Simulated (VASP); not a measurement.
# CSO in VASP: single point with PBE

Aim: the single point of CSO with PBE.

All numbers are computed with VASP 6.6.1; they aren't measurements. Logs are shortened: lines on timing, memory, paths and dates and some standing lists are left out, and cuts for length are marked.

**1. The cell of the first run**

The cell holds a disordered packing, 18 atoms: a = 7.926 Å, b = 7.926 Å, c = 7.926 Å, α = 90.00°, β = 90.00°, γ = 90.00°.

**2. Single point, PBE**

INCAR

```
SYSTEM = CSO
ALGO = Normal
EDIFF = 1E-6
ENCUT = 1000
GGA = PE
GGA_COMPAT = .FALSE.
ISIF = 2
ISMEAR = -1
LASPH = .TRUE.
LCHARG = .FALSE.
LREAL = Auto
LWAVE = .FALSE.
NBANDS = 63
NELM = 120
PREC = Accurate
SIGMA = 0.02
```

KPOINTS

```
k-points
0
G
  1 1 1
  0 0 0
```

POSCAR

```
CSO
1.0
    7.9264080000      0.0000000000      0.0000000000
    0.0000000000      7.9264080000      0.0000000000
    0.0000000000      0.0000000000      7.9264080000
O C S
6 6 6
Direct
    0.0978238204      0.4530030232      0.3506580300
    0.6774030318      0.4664786901      0.3062793087
    0.5145712982      0.2082765791      0.6829046982
    1.0274964667      0.8230515529      0.0653495596
    0.2220925426      1.0335778238      0.3841860054
    0.8085455720      0.8578314481      0.5036896002
    0.0506594575      0.4050424297      0.4817447019
    0.5779582691      0.5644949419      0.2589135028
    0.4488016371      0.2244258173      0.8138630102
    0.9499726687      0.9471899713      0.0835977685
    0.2192360266      0.9468139157      0.5033920403
    0.7448853339      0.8000816495      0.6233418833
   -0.0123572452      0.3419045243      0.6581718834
    0.4441093874      0.6953464647      0.1960073139
    0.3597871279      0.2464338070      0.9888037754
    0.8463168826      1.1132366120      0.1092041988
    0.2160283707      0.8310113665      0.6631258720
    0.6607014519      0.7226767828      0.7843635472
```

Potentials or basis: VASP PAW PBE potentials, release 64 (O_h, C_h, S).

Run with:

```console
$ cat potpaw_PBE.64/O_h/POTCAR potpaw_PBE.64/C_h/POTCAR potpaw_PBE.64/S/POTCAR > POTCAR
$ mpirun -np 1 vasp_gam > vasp.out
```

OUTCAR:

```text
SYSTEM = CSO
   EDIFF = 1E-6
   ENCUT = 1000
   GGA = PE
   ISIF = 2
   ISMEAR = -1
   LASPH = .TRUE.
   LREAL = Auto
   NELM = 120
   PREC = Accurate

 ion  position               nearest neighbor table
   1  0.098  0.453  0.351-   7 1.17
   2  0.677  0.466  0.306-   8 1.17
   3  0.515  0.208  0.683-   9 1.17
   4  0.027  0.823  0.065-  10 1.17
   5  0.222  0.034  0.384-  11 1.17
   6  0.809  0.858  0.504-  12 1.17
   7  0.051  0.405  0.482-   1 1.17  13 1.57
   8  0.578  0.564  0.259-   2 1.17  14 1.57
   9  0.449  0.224  0.814-   3 1.17  15 1.57
  10  0.950  0.947  0.084-   4 1.17  16 1.56
  11  0.219  0.947  0.503-   5 1.17  17 1.56
  12  0.745  0.800  0.623-   6 1.17  18 1.57
  13  0.988  0.342  0.658-   7 1.57
  14  0.444  0.695  0.196-   8 1.57
  15  0.360  0.246  0.989-   9 1.57
  16  0.846  0.113  0.109-  10 1.56
  17  0.216  0.831  0.663-  11 1.56
  18  0.661  0.723  0.784-  12 1.57

  LATTYP: Found a simple cubic cell.
 ALAT       =     7.9264080000

  Lattice vectors:

 A1 = (   7.9264080000,   0.0000000000,   0.0000000000)
 A2 = (   0.0000000000,   7.9264080000,   0.0000000000)
 A3 = (   0.0000000000,   0.0000000000,   7.9264080000)

Analysis of symmetry for initial positions (statically):
=====================================================================
 Subroutine PRICEL returns:
 Original cell was already a primitive cell.

 Routine SETGRP: Setting up the symmetry group for a
 simple cubic supercell.

 Subroutine GETGRP returns: Found  1 space group operations
 (whereof  1 operations were pure point group operations)
 out of a pool of 48 trial point group operations.

The static configuration has the point symmetry C_1 .

Analysis of symmetry for dynamics (positions and initial velocities):
=====================================================================
 Subroutine PRICEL returns:
 Original cell was already a primitive cell.

 Routine SETGRP: Setting up the symmetry group for a
 simple cubic supercell.

 Subroutine GETGRP returns: Found  1 space group operations
 (whereof  1 operations were pure point group operations)
 out of a pool of 48 trial point group operations.

The dynamic configuration has the point symmetry C_1 .

 Subroutine INISYM returns: Found  1 space group operations
 (whereof  1 operations are pure point group operations),
 and found     1 'primitive' translations

----------------------------------------------------------------------------------------

                                     Primitive cell

  volume of cell :     497.9999

  direct lattice vectors                    reciprocal lattice vectors
     7.926408000  0.000000000  0.000000000     0.126160551  0.000000000  0.000000000
     0.000000000  7.926408000  0.000000000     0.000000000  0.126160551  0.000000000
     0.000000000  0.000000000  7.926408000     0.000000000  0.000000000  0.126160551

  length of vectors
     7.926408000  7.926408000  7.926408000     0.126160551  0.126160551  0.126160551

  position of ions in fractional coordinates (direct lattice)
     0.097823820  0.453003023  0.350658030
     0.677403032  0.466478690  0.306279309
     0.514571298  0.208276579  0.682904698
     0.027496467  0.823051553  0.065349560
     0.222092543  0.033577824  0.384186005
     0.808545572  0.857831448  0.503689600
     0.050659457  0.405042430  0.481744702
     0.577958269  0.564494942  0.258913503
     0.448801637  0.224425817  0.813863010
     0.949972669  0.947189971  0.083597768
     0.219236027  0.946813916  0.503392040
     0.744885334  0.800081650  0.623341883
     0.987642755  0.341904524  0.658171883
     0.444109387  0.695346465  0.196007314
     0.359787128  0.246433807  0.988803775
     0.846316883  0.113236612  0.109204199
     0.216028371  0.831011367  0.663125872
     0.660701452  0.722676783  0.784363547

  ion indices of the primitive-cell ions
   primitive index   ion index
                 1           1
                 2           2
                 3           3
                 4           4
                 5           5
                 6           6
                 7           7
                 8           8
                 9           9
                10          10
                11          11
                12          12
                13          13
                14          14
                15          15
                16          16
                17          17
                18          18

----------------------------------------------------------------------------------------

 KPOINTS: k-points

Automatic generation of k-mesh.
 Grid dimensions read from file:
 generate k-points for:    1    1    1

 Generating k-lattice:

  Cartesian coordinates                     Fractional coordinates (reciprocal lattice)
     0.126160551  0.000000000  0.000000000     1.000000000  0.000000000  0.000000000
     0.000000000  0.126160551  0.000000000     0.000000000  1.000000000  0.000000000
     0.000000000  0.000000000  0.126160551     0.000000000  0.000000000  1.000000000

  Length of vectors
     0.126160551  0.126160551  0.126160551

  Shift w.r.t. Gamma in fractional coordinates (k-lattice)
     0.000000000  0.000000000  0.000000000

 Subroutine IBZKPT returns following result:
 ===========================================

 Found      1 irreducible k-points:

 Following reciprocal coordinates:
            Coordinates               Weight
  0.000000  0.000000  0.000000      1.000000
   k-points           NKPTS =      1   k-points in BZ     NKDIM =      1   number of bands    NBANDS=     63
   number of dos      NEDOS =    301   number of ions     NIONS =     18
   total plane-waves  NPLWV = 592704
   dimension x,y,z NGX =    84 NGY =   84 NGZ =   84
   dimension x,y,z NGXF=   168 NGYF=  168 NGZF=  168
   ions per type =               6   6   6
   NGX,Y,Z   is equivalent  to a cutoff of  17.62, 17.62, 17.62 a.u.
   NGXF,Y,Z  is equivalent  to a cutoff of  35.24, 35.24, 35.24 a.u.
 SYSTEM =  CSO
   PREC   = accura    normal or accurate (medium, high low for compatibility)
   ISTART =      0    job   : 0-new  1-cont  2-samecut
   ICHARG =      2    charge: 1-file 2-atom 10-const
   ISPIN  =      1    spin polarized calculation?
   LNONCOLLINEAR =      F non collinear calculations
   LSORBIT =      F    spin-orbit coupling
   LASPH  =      T    aspherical Exc in radial PAW
   ENCUT  = 1000.0 eV  73.50 Ry    8.57 a.u.  20.44 20.44 20.44*2*pi/ulx,y,z
   NELM   =    120;   NELMIN=  2; NELMDL= -5     # of ELM steps
   EDIFF  = 0.1E-05   stopping-criterion for ELM
   LREAL  =      T    real-space projection
   EDIFFG = 0.1E-04   stopping-criterion for IOM
   NSW    =      0    number of steps for IOM
[... 5 lines left out ...]
   TEBEG  =    0.0;   TEEND  =   0.0 temperature during run
   PSTRESS=    0.0 pullay stress
   NELECT =      96.0000    total number of electrons
   NUPDOWN=      -1.0000    fix difference up-down
   EMIN   =  10.00;   EMAX   =-10.00  energy-range for DOS
   EFERMI =   0.00;   METHOD = LEGACY
   ISMEAR =    -1;   SIGMA  =   0.02  broadening in eV -4-tet -1-fermi 0-gaus
   EFERMI_NEDOS =   21; number of points for ismear=-14 and -15
   IALGO  =     38    algorithm
   IMIX   =      4    mixing-type and parameters
     AMIX     =   0.40;   BMIX     =  1.00
     AMIX_MAG =   1.60;   BMIX_MAG =  1.00
  volume/ion in A,a.u.               =      27.67       186.70
  Fermi-wavevector in a.u.,A,eV,Ry     =   0.945705  1.787122 12.168467  0.894357
  Thomas-Fermi vector in A             =   2.073632
   LORBIT       =      0    0 simple, 1 ext, 2 COOP (PROOUT), +10 PAW based schemes
   GGA     = PE    functional components
   LHFCALC =     F    Hartree Fock is set to
   AEXX    =    0.0000 exact exchange contribution
   IVDW    =     0    specifies the selected vdW correction
   LEPSILON=     F    determine dielectric tensor
   LRPA    =     F    only Hartree local field effects (RPA)
 non-spin polarized calculation
  energy-cutoff  :     1000.00
  volume of cell :      498.00
 maximum number of plane-waves:     17865
 NGX is ok and might be reduce to    84
   NGX = 41   NGY = 41   NGZ = 41

 number of electron      96.0000002 magnetization

 Free energy of the ion-electron system (eV)
  ---------------------------------------------------
  ext. energy  EPLUGINS =         0.00000000
  ---------------------------------------------------
  free energy    TOTEN  =      -120.02556130 eV

  energy without entropy =     -120.02556130  energy(sigma->0) =     -120.02556130

 E-fermi :  -2.2378     XC(G=0):  -6.3660

 val. band max:       -2.7679015767   @ k =   0.0000   0.0000   0.0000
 cond. band min:       2.1020928396   @ k =   0.0000   0.0000   0.0000
 fundamental gap:      4.8699944163
 Fermi energy:        -2.2377741460

 k-point     1 :       0.0000    0.0000    0.0000
  band No.  band energies     occupation
      1     -24.1633      2.00000
      2     -24.1417      2.00000
      3     -24.1051      2.00000
      4     -24.0892      2.00000
      5     -24.0260      2.00000
      6     -23.9789      2.00000
      7     -16.1830      2.00000
      8     -16.1298      2.00000
      9     -16.1031      2.00000
     10     -16.0927      2.00000
     11     -16.0169      2.00000
     12     -15.9789      2.00000
     13      -9.2454      2.00000
     14      -9.1664      2.00000
     15      -9.1457      2.00000
     16      -9.0786      2.00000
     17      -9.0175      2.00000
     18      -8.9416      2.00000
     19      -7.5779      2.00000
     20      -7.5444      2.00000
     21      -7.5192      2.00000
     22      -7.4508      2.00000
     23      -7.3935      2.00000
     24      -7.3338      2.00000
     25      -7.3056      2.00000
     26      -7.2573      2.00000
     27      -7.2170      2.00000
     28      -7.1911      2.00000
     29      -7.1836      2.00000
     30      -7.1342      2.00000
     31      -7.1126      2.00000
     32      -7.0879      2.00000
     33      -7.0400      2.00000
     34      -6.9998      2.00000
     35      -6.9293      2.00000
     36      -6.9155      2.00000
     37      -3.3841      2.00000
     38      -3.3337      2.00000
     39      -3.2748      2.00000
     40      -3.2375      2.00000
     41      -3.1388      2.00000
     42      -3.0779      2.00000
     43      -2.9932      2.00000
     44      -2.9526      2.00000
     45      -2.8929      2.00000
     46      -2.8366      2.00000
     47      -2.8174      2.00000
     48      -2.7679      2.00000
     49       2.1021      0.00000
     50       2.2083      0.00000
     51       2.2707      0.00000
     52       2.3245      0.00000
     53       2.3973      0.00000
     54       2.4092      0.00000
     55       2.4313      0.00000
     56       2.5118      0.00000
     57       2.5478      0.00000
     58       2.6159      0.00000
     59       2.6417      0.00000
     60       2.6647      0.00000
 [bands above 60 left out]

------------------------ aborting loop because EDIFF is reached ----------------------------------------

  FORCE on cell =-STRESS in cart. coord.  units (eV):
  Direction    XX          YY          ZZ          XY          YZ          ZX
  --------------------------------------------------------------------------------------
  -------------------------------------------------------------------------------------
  Total        0.9841420     -0.0165483     -0.4233375      0.2516334      0.6097386      0.5216742
  in kB        3.1662055     -0.0532396     -1.3619717      0.8095609      1.9616657      1.6783429
  external PRESSURE =       0.5836647 kB  Pullay stress =       0.0000000 kB

 VOLUME and BASIS-vectors are now :
 -----------------------------------------------------------------------------
  energy-cutoff  :     1000.00
  volume of cell :      498.00
      direct lattice vectors                 reciprocal lattice vectors
     7.926408000  0.000000000  0.000000000     0.126160551  0.000000000  0.000000000
     0.000000000  7.926408000  0.000000000     0.000000000  0.126160551  0.000000000
     0.000000000  0.000000000  7.926408000     0.000000000  0.000000000  0.126160551

 POSITION                                       TOTAL-FORCE (eV/Angst)
 -----------------------------------------------------------------------------------
      0.77539      3.59069      2.77946         0.011208     -0.000496     -0.014037
      5.36937      3.69750      2.42769         0.012212     -0.014479      0.006135
      4.07870      1.65089      5.41298         0.019499     -0.004094     -0.026687
      0.21795      6.52384      0.51799         0.003170     -0.014609      0.001423
      1.76040      0.26615      3.04522         0.006170      0.009495     -0.017310
      6.40886      6.79952      3.99245         0.016031      0.009782     -0.034664
      0.40155      3.21053      3.81851        -0.108318     -0.091547      0.261473
      4.58113      4.47442      2.05225        -0.216080      0.199844     -0.091873
      3.55738      1.77889      6.45101        -0.133675      0.031807      0.275857
      7.52987      7.50781      0.66263        -0.143862      0.260126      0.042263
      1.73775      7.50483      3.99009        -0.011893     -0.181395      0.252291
      5.90427      6.34177      4.94086        -0.133622     -0.138000      0.271945
      7.82846      2.71007      5.21694         0.087958      0.100553     -0.267690
      3.52019      5.51160      1.55363         0.197629     -0.189222      0.090663
      2.85182      1.95333      7.83766         0.117220     -0.019468     -0.237626
      6.70825      0.89756      0.86560         0.151423     -0.239891     -0.038616
      1.71233      6.58694      5.25621         0.003852      0.167172     -0.229542
      5.23699      5.72823      6.21719         0.121077      0.114420     -0.244007
 -----------------------------------------------------------------------------------
    total drift:                                0.003913      0.006255     -0.012308

  FREE ENERGIE OF THE ION-ELECTRON SYSTEM (eV)
  ---------------------------------------------------
  free  energy   TOTEN  =      -120.0255613044 eV

  energy  without entropy=     -120.0255613044  energy(sigma->0) =     -120.02556130
```

It took 94 s on 1 thread of AMD EPYC 9R45 (Zen 5), shared host; peak memory 0.97 GiB.

Results:

```
Free energy   : -120.0256 eV
Pressure      : 0.1 GPa
Largest force : 0.333 eV/Å
```

Forces in eV/Å, atoms in the order of the input:
```
O    0.011  0.000 -0.014
O    0.012 -0.014  0.006
O    0.019 -0.004 -0.027
O    0.003 -0.015  0.001
O    0.006  0.009 -0.017
O    0.016  0.010 -0.035
C   -0.108 -0.092  0.261
C   -0.216  0.200 -0.092
C   -0.134  0.032  0.276
C   -0.144  0.260  0.042
C   -0.012 -0.181  0.252
C   -0.134 -0.138  0.272
S    0.088  0.101 -0.268
S    0.198 -0.189  0.091
S    0.117 -0.019 -0.238
S    0.151 -0.240 -0.039
S    0.004  0.167 -0.230
S    0.121  0.114 -0.244
```

Caveat: the k points lie up to 0.79 Å⁻¹ apart.
